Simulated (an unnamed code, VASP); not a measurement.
# BiAs: VASP beside the unnamed code

File INCAR:

```
SYSTEM = BiAs
ALGO = Normal
EDIFF = 1E-8
ENCUT = 520
GGA = PE
ISIF = 2
ISMEAR = -1
LASPH = .True.
LCHARG = .False.
LEFG = .True.
LREAL = .False.
LWAVE = .False.
NBANDS = 28
NELM = 80
PREC = Accurate
SIGMA = 0.08
```

The input KPOINTS:

```
k-points
0
Gamma
  10 10 6
  0 0 0
```

POSCAR

```
BiAs
1.0
    5.0342678755      0.0000000000      0.0000000000
   -2.5171339378      4.3598038696      0.0000000000
    0.0000000000      0.0000000000      6.4956657388
As Bi
2 2
Direct
    0.3333333333      0.6666666667     -0.0274116503
    0.6666666667      0.3333333333      0.4725883497
    0.3333333333      0.6666666667      0.4034116503
    0.6666666667      0.3333333333      0.9034116503
```

Input for the unnamed code:

```yaml
crystal:
  lattice:
    - [5.0342678755, 0.0, 0.0]
    - [-2.5171339378, 4.3598038696, 0.0]
    - [0.0, 0.0, 6.4956657388]
  atoms:
    - { symbol: As, position: [0.3333333333, 0.6666666667, -0.0274116503] }
    - { symbol: As, position: [0.6666666667, 0.3333333333, 0.4725883497] }
    - { symbol: Bi, position: [0.3333333333, 0.6666666667, 0.4034116503] }
    - { symbol: Bi, position: [0.6666666667, 0.3333333333, 0.9034116503] }
kpoints:
  mp_grid: { grid: [10, 10, 6] }
  band_path:
    path:
      - [0.0, 0.0, 0.0]
      - [0.5, 0.0, 0.0]
      - [0.3333333333, 0.3333333333, 0.0]
      - [0.0, 0.0, 0.0]
      - [0.0, 0.0, 0.5]
      - [0.5, 0.0, 0.5]
      - [0.3333333333, 0.3333333333, 0.5]
      - [0.0, 0.0, 0.5]
      - [0.5, 0.0, 0.5]
    npoints: 8
scf:
  occupations: { method: fermi_dirac, width: 0.08 }
hamiltonian:
  xc: pbe
  pseudopotentials: { kind: paw }
output:
  forces: true
  stress: true
  eigenvalues: true
  efg: { contact_densities: true }
  populations: true
  bader: true
  dos: { projected: true, de: 0.2, e_range: [-14, 8] }
  write_density: true
  write_potential: true
  elf: true
  volumetric_format: npy
```

Alike in both runs: task electric field gradients; functional PBE; k mesh 10 × 10 × 6; occupations fermi-dirac, width 0.08 eV; no spin polarisation.

```csv
,VASP,unnamed code
version,VASP 6.6.1,unnamed code
potentials or method,"VASP PAW PBE potentials, release 64 (As, Bi_d)","PAW with the unnamed code's default frozen-core files, scalar-relativistic"
plane-wave cutoff (eV),520,420
valence electrons in the cell,40,60
```

```tsv
	VASP	unnamed code	unnamed code less VASP
pressure (GPa)	0.0	0.0	-0.01
rms of the force components (eV/Å)	0.005	0.000	-0.0046
size of Vzz on the site where it differs most (V/Å²)	43.9	42.5	-1.36
```

Atom by atom the forces differ by 0.005 eV/Å (rms over components). With one functional, cell and mesh, what is left measures potentials, basis and numerics. VASP's potentials hold 40 valence electrons a cell and the unnamed code's 60, so a difference there can come from the potentials and not from the codes.

Spin-orbit coupling is off throughout.

Run times:

- unnamed code: 97 s of wall time on 1 thread (processor not recorded), started by `dft run input.yaml --threads 1 --pin off --max-ram 3072MiB --backend cpu --events-out ev --progress --plain --runs-dir out`.

Each run was timed once on a host shared with other jobs, which can slow it. A run may also have computed things that aren't shown. The unnamed code was a development build. These times show the scale of the cost.
